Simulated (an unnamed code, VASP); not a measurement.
Two plane-wave programs on MgO

The input INCAR:

```
SYSTEM = MgO
PREC = Accurate
ENCUT = 520
EDIFF = 1E-6
ISMEAR = 0
SIGMA = 0.02
LREAL = .FALSE.
LASPH = .TRUE.
NELM = 120
ALGO = Normal
ISIF = 2
LWAVE = .FALSE.
LCHARG = .FALSE.
LDIPOL = .TRUE.
IDIPOL = 3
DIPOL = 0.5 0.5 0.500
GGA = CA
NBANDS = 11
GGA_COMPAT = .FALSE.
NELMDL = -8
```

The input KPOINTS:

```
regular mesh
0
G
  9 9 1
  0 0 0
```

File POSCAR:

```
MgO
1.0
    3.2500000000      0.0000000000      0.0000000000
   -1.6250000000      2.8145825623      0.0000000000
    0.0000000000      0.0000000000     28.0000000000
Mg O
1 1
Direct
    0.3333333333      0.6666666667      0.5101964286
    0.6666666667      0.3333333333      0.4898035714
```

Input for the unnamed code:

```yaml
crystal:
  lattice:
    - [3.25, 0.0, 0.0]
    - [-1.625, 2.8145825623, 0.0]
    - [0.0, 0.0, 28.0]
  atoms:
    - { symbol: Mg, position: [0.3333333333, 0.6666666667, 0.5101964286] }
    - { symbol: O, position: [0.6666666667, 0.3333333333, 0.4898035714] }
  periodic: [true, true, false]
basis:
  ecutwfc: 420
kpoints:
  mp_grid: { grid: [9, 9, 1] }
hamiltonian:
  xc: lda
scf:
  occupations: { method: gaussian, width: 0.02 }
output:
  forces: true
  stress: true
  eigenvalues: true
```

Alike in both runs: task single point; functional LDA; k mesh 9 × 9 × 1; occupations gaussian, width 0.02 eV; no spin polarisation.

|  | VASP | unnamed code |
| --- | --- | --- |
| version | VASP 6.6.1 | unnamed code |
| potentials or method | VASP PAW LDA potentials, release 64 (Mg, O), cutoff 520 eV | scalar-relativistic, plane waves, PAW |
| valence electrons in the cell | 8 | 16 |

```tsv
	VASP	unnamed code	unnamed code less VASP
gap on the k mesh at the Fermi level (eV)	1.65	1.67	+0.022
least direct gap on the mesh (eV)	1.65	1.67	+0.022
rms of the force components (eV/Å)	1.710	1.689	-0.0203
```

LDA's correlation is that of Perdew and Zunger in VASP and of Perdew and Wang (1992) in the unnamed code. Atom by atom the forces differ by 0.020 eV/Å (rms over components). VASP's potentials hold 8 valence electrons a cell and the unnamed code's 16, so a difference there can come from the potentials and not from the codes.

How long it took:

|  | unnamed code | VASP |
| --- | --- | --- |
| wall time | 0.69 s | not given |
| run on | 4 threads | 1 core |
| processor | Intel Xeon 6975P-C (Granite Rapids) | Intel Xeon Platinum 8559C (Emerald Rapids) |
| launch command | `dft run input.yaml --threads 4 --pin off --max-ram 12288MiB --backend cpu --events-out ev --progress --plain --runs-dir out` | `mpirun -np 1 vasp_std > vasp.out` |

Each run was timed once on a shared host, so it is rough. A run may also have computed things that aren't shown. The unnamed code was a development build.
